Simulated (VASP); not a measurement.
# In2Te2O (P-6m2) in VASP: relaxation of cell and atoms with PBE

Aim: the relaxation of cell and atoms of In2Te2O with PBE.

All numbers are computed with VASP 6.6.1; they aren't measurements. Logs are shortened: lines on timing, memory, paths and dates and some standing lists are left out, and cuts for length are marked.

### Step 1. The cell of the first run

The structure is hexagonal, space group P-6m2 (No. 187). Conventional cell: a = 4.522 Å, b = 4.522 Å, c = 7.762 Å, α = 90.00°, β = 90.00°, γ = 120.00°. In (site symmetry 3m) has 1 In at 2.56 Å and 1 Te at 2.60 Å and 3 O at 2.91 Å within 3.4 Å. Within 3.4 Å of Te (site symmetry -6m2) lie 3 Te at 2.61 Å. Within 3.4 Å of Te (site symmetry -6m2) lie 2 In at 2.60 Å and 3 Te at 2.61 Å. O (site symmetry -6m2) has 6 In at 2.91 Å within 3.8 Å.

The cell was generated, and may not be a known phase.

### Step 2. Relaxation of cell and atoms, PBE

INCAR reads:

```
SYSTEM = In2Te2O
PREC     = Accurate       ! precision mode
ENCUT    = 600            ! plane-wave cutoff, eV
EDIFF    = 1E-7           ! SCF threshold, eV
ISMEAR   = 0              ! smearing method
SIGMA    = 0.15           ! smearing width, eV
LREAL    = .False.        ! projectors in reciprocal space
LASPH    = .True.         ! aspherical terms in the spheres
NELM     = 120            ! most SCF steps
ALGO     = Normal         ! electronic algorithm
ISIF     = 3              ! what is computed and relaxed
LWAVE    = .False.        ! write WAVECAR
LCHARG   = .False.        ! write CHGCAR
GGA      = PE             ! functional
IBRION   = 2              ! ionic algorithm
NSW      = 36             ! ionic steps
EDIFFG   = -0.08          ! ionic threshold
GGA_COMPAT= .False.      
NELMIN   = 4
```

KPOINTS reads:

```
Automatic mesh
0
Gamma
  3 3 2
  0 0 0
```

POSCAR reads:

```
In2Te2O
1.0
    4.5217638000      0.0000000000      0.0000000000
   -2.2608819000      3.9159623200      0.0000000000
    0.0000000000      0.0000000000      7.7617330900
In Te O
2 2 1
Direct
    0.3333333300      0.6666666700      0.8350600000
    0.3333333300      0.6666666700      0.1649400000
    0.0000000000      0.0000000000      0.5000000000
    0.3333333300      0.6666666700      0.5000000000
    0.6666666700      0.3333333300      0.0000000000
```

Potentials or basis: VASP PAW PBE potentials, release 64 (In_d, Te, O).

On the command line:

```console
> cat potpaw_PBE.64/In_d/POTCAR potpaw_PBE.64/Te/POTCAR potpaw_PBE.64/O/POTCAR > POTCAR
> mpirun -np 1 vasp_std > vasp.out
```

OUTCAR:

```text
SYSTEM = In2Te2O
   PREC = Accurate
   ENCUT = 600
   EDIFF = 1E-7
   ISMEAR = 0
   LREAL = .False.
   LASPH = .True.
   NELM = 120
   ISIF = 3
   GGA = PE
   IBRION = 2
   NSW = 36
   EDIFFG = -0.08
   NELMIN = 4

 ion  position               nearest neighbor table
   1  0.333  0.667  0.835-   2 2.56   4 2.60   5 2.91   5 2.91   5 2.91   3 3.68   3 3.68   3 3.68

   2  0.333  0.667  0.165-   1 2.56   4 2.60   5 2.91   5 2.91   5 2.91   3 3.68   3 3.68   3 3.68

   3  0.000  0.000  0.500-   4 2.61   4 2.61   4 2.61   1 3.68   2 3.68   2 3.68   1 3.68   2 3.68
                             1 3.68
   4  0.333  0.667  0.500-   1 2.60   2 2.60   3 2.61   3 2.61   3 2.61
   5  0.667  0.333  0.000-   1 2.91   2 2.91   1 2.91   2 2.91   1 2.91   2 2.91

  LATTYP: Found a hexagonal cell.
 ALAT       =     4.5217638000
 C/A-ratio  =     1.7165277607

  Lattice vectors:

 A1 = (   4.5217638000,   0.0000000000,   0.0000000000)
 A2 = (  -2.2608819000,   3.9159623200,   0.0000000000)
 A3 = (   0.0000000000,   0.0000000000,   7.7617330900)

Analysis of symmetry for initial positions (statically):
=====================================================================
 Subroutine PRICEL returns:
 Original cell was already a primitive cell.

 Routine SETGRP: Setting up the symmetry group for a
 hexagonal supercell.

 Subroutine GETGRP returns: Found 12 space group operations
 (whereof 12 operations were pure point group operations)
 out of a pool of 24 trial point group operations.

The static configuration has the point symmetry D_3h.

Analysis of symmetry for dynamics (positions and initial velocities):
=====================================================================
 Subroutine PRICEL returns:
 Original cell was already a primitive cell.

 Routine SETGRP: Setting up the symmetry group for a
 hexagonal supercell.

 Subroutine GETGRP returns: Found 12 space group operations
 (whereof 12 operations were pure point group operations)
 out of a pool of 24 trial point group operations.

The dynamic configuration has the point symmetry D_3h.

 Subroutine INISYM returns: Found 12 space group operations
 (whereof 12 operations are pure point group operations),
 and found     1 'primitive' translations

----------------------------------------------------------------------------------------

                                     Primitive cell

  volume of cell :     137.4374

[... 69 lines left out ...]
   ISPIN  =      1    spin polarized calculation?
   LNONCOLLINEAR =      F non collinear calculations
   LSORBIT =      F    spin-orbit coupling
   LASPH  =      T    aspherical Exc in radial PAW
   ENCUT  =  600.0 eV  44.10 Ry    6.64 a.u.   9.03  9.03 15.50*2*pi/ulx,y,z
   NELM   =    120;   NELMIN=  4; NELMDL= -5     # of ELM steps
   EDIFF  = 0.1E-06   stopping-criterion for ELM
   LREAL  =      F    real-space projection
   EDIFFG = -.8E-01   stopping-criterion for IOM
   NSW    =     36    number of steps for IOM
   IBRION =      2    ionic relax: 0-MD 1-quasi-New 2-CG
   NFREE  =      1    steps in history (QN), initial steepest desc. (CG)
   ISIF   =      3    stress and relaxation
   ISYM   =      2    0-nonsym 1-usesym 2-fastsym
   POTIM  = 0.5000    time-step for ionic-motion
   TEBEG  =    0.0;   TEEND  =   0.0 temperature during run
   PSTRESS=    0.0 pullay stress
   NELECT =      44.0000    total number of electrons
   NUPDOWN=      -1.0000    fix difference up-down
   EMIN   =  10.00;   EMAX   =-10.00  energy-range for DOS
   EFERMI =   0.00;   METHOD = LEGACY
   ISMEAR =     0;   SIGMA  =   0.15  broadening in eV -4-tet -1-fermi 0-gaus
   EFERMI_NEDOS =   21; number of points for ismear=-14 and -15
   IALGO  =     38    algorithm
   IMIX   =      4    mixing-type and parameters
     AMIX     =   0.40;   BMIX     =  1.00
     AMIX_MAG =   1.60;   BMIX_MAG =  1.00
  volume/ion in A,a.u.               =      27.49       185.49
  Fermi-wavevector in a.u.,A,eV,Ry     =   1.119930  2.116360 17.065000  1.254242
  Thomas-Fermi vector in A             =   2.256572
   LORBIT       =      0    0 simple, 1 ext, 2 COOP (PROOUT), +10 PAW based schemes
   GGA     = PE    functional components
   LHFCALC =     F    Hartree Fock is set to
   AEXX    =    0.0000 exact exchange contribution
   IVDW    =     0    specifies the selected vdW correction
   LEPSILON=     F    determine dielectric tensor
   LRPA    =     F    only Hartree local field effects (RPA)
 conjugate gradient relaxation of ions
 non-spin polarized calculation
 Gauss-broadening in eV      SIGMA  =   0.15
  energy-cutoff  :      600.00
  volume of cell :      137.44
 maximum number of plane-waves:      4620
   NGX = 19   NGY = 19   NGZ = 31

--------------------------------------- Ionic step        1  -------------------------------------------

 number of electron      43.9999986 magnetization

 Free energy of the ion-electron system (eV)
  ---------------------------------------------------
  ext. energy  EPLUGINS =         0.00000000
  ---------------------------------------------------
  free energy    TOTEN  =       -12.17390630 eV

  energy without entropy =      -12.15645272  energy(sigma->0) =      -12.16517951

 E-fermi :   6.1417     XC(G=0):  -9.0565

 val. band max:        6.0853278885   @ k =   0.3333   0.3333   0.5000
 cond. band min:       6.3854853967   @ k =   0.3333   0.0000   0.0000
 fundamental gap:      0.3001575082
 Fermi energy:         6.1416752444

 k-point     1 :       0.0000    0.0000    0.0000
  band No.  band energies     occupation
      1     -10.6297      2.00000
      2      -9.8571      2.00000
      3      -9.2755      2.00000
      4      -9.2214      2.00000
      5      -9.2214      2.00000
      6      -8.9045      2.00000
[... 273 lines left out ...]
  FREE ENERGIE OF THE ION-ELECTRON SYSTEM (eV)
  ---------------------------------------------------
  free  energy   TOTEN  =       -14.1648990672 eV

  energy  without entropy=      -14.1427703158  energy(sigma->0) =      -14.15383469

[... ionic steps 4 to 8 ...]

--------------------------------------- Ionic step        9  -------------------------------------------

 number of electron      44.0000026 magnetization

------------------------ aborting loop because EDIFF is reached ----------------------------------------
[... 73 lines left out ...]
--------------------------------------- Ionic step       11  -------------------------------------------

 number of electron      44.0000016 magnetization

 Free energy of the ion-electron system (eV)
  ---------------------------------------------------
  ext. energy  EPLUGINS =         0.00000000
  ---------------------------------------------------
  free energy    TOTEN  =       -14.20910554 eV

  energy without entropy =      -14.15954842  energy(sigma->0) =      -14.18432698

 E-fermi :   2.5065     XC(G=0):  -7.5042

 val. band max:        2.4765024913   @ k =   0.0000   0.0000   0.5000
 cond. band min:       2.5719875097   @ k =   0.3333   0.0000   0.0000
 fundamental gap:      0.0954850183
 Fermi energy:         2.5065305840

 k-point     1 :       0.0000    0.0000    0.0000
  band No.  band energies     occupation
      1     -12.5854      2.00000
      2     -12.2112      2.00000
      3     -11.9825      2.00000
      4     -11.9825      2.00000
      5     -11.8819      2.00000
      6     -11.8819      2.00000
[... 195 lines left out ...]
  FREE ENERGIE OF THE ION-ELECTRON SYSTEM (eV)
  ---------------------------------------------------
  free  energy   TOTEN  =       -14.2091055449 eV

  energy  without entropy=      -14.1595484196  energy(sigma->0) =      -14.18432698

 reached required accuracy - stopping structural energy minimisation
```

It took 7.9 min on 1 thread of Intel Xeon 8481C, shared host; peak memory 0.3 GiB.

What came out:

```yaml
Free_energy: -14.2091 eV
Relaxed_volume: 39.34 Å³/atom
Relaxed_cell: a = 4.935 Å, b = 4.935 Å, c = 9.326 Å, α = 90.00°, β = 90.00°, γ = 120.00°
Space_group_after_relaxing_to_0.1_Å: P-6m2 (No. 187)
Energy_gained_by_relaxing: 407.0 meV/atom
Ionic_steps: 11
Pressure_after_relaxing: -0.1 GPa
Largest_force_after_relaxing: 0.073 eV/Å
Band_gap_on_the_k_mesh: zero (bands 22 and 23 overlap by 0.29 eV)
```

Forces on the atoms (eV/Å):
```
In   0.000  0.000  0.073
In   0.000  0.000 -0.073
Te   0.000  0.000  0.000
Te   0.000  0.000  0.000
O    0.000  0.000  0.000
```

Stress tensor (GPa, compression positive):
```
-0.21  0.00  0.00
 0.00 -0.21  0.00
 0.00  0.00  0.08
```

The path:
| step | energy change (eV) | largest force (eV/Å) | pressure (GPa) | volume (Å³) |
| --- | --- | --- | --- | --- |
| 1 | 0.0000 | 1.9943 | 16.24 | 137.44 |
| 2 | -1.9514 | 0.3547 | -1.11 | 200.52 |
| 3 | -1.9910 | 0.1435 | 0.25 | 186.32 |
| 4 | -1.9933 | 0.1997 | -0.12 | 189.53 |
| 5 | -1.9933 | 0.1798 | 0.01 | 188.38 |
| 6 | -2.0188 | 0.0001 | 0.25 | 188.35 |
| 7 | -2.0224 | 0.0797 | 0.39 | 188.31 |
| 8 | -2.0224 | 0.0897 | 0.41 | 188.30 |
| 9 | -2.0286 | 0.0806 | 0.16 | 191.15 |
| 10 | -2.0312 | 0.0839 | -0.18 | 195.54 |
| 11 | -2.0352 | 0.0727 | -0.11 | 196.69 |

Final structure:
```xyz
5
Lattice="4.9350 0.0000 0.0000 -2.4675 4.2738 0.0000 0.0000 0.0000 9.3258" Properties=species:S:1:pos:R:3 pbc="T T T"
In    0.0000    2.8492    7.8881
In    0.0000    2.8492    1.4377
Te    0.0000    0.0000    4.6629
Te    0.0000    2.8492    4.6629
O     2.4675    1.4246    0.0000
```

Caveat: the k points lie up to 0.49 Å⁻¹ apart in the final cell; the volume moved by over 15 % at a fixed basis, so the end points are rough; semilocal functionals underestimate gaps, and a narrow one can read as zero; spin-orbit coupling is left out, which moves the levels of the heavy elements; the relaxation stopped at a loose force limit of 0.08 eV/Å, so its end isn't a converged minimum.

The gap in the log of VASP goes by the Fermi energy; the results here count the filled bands.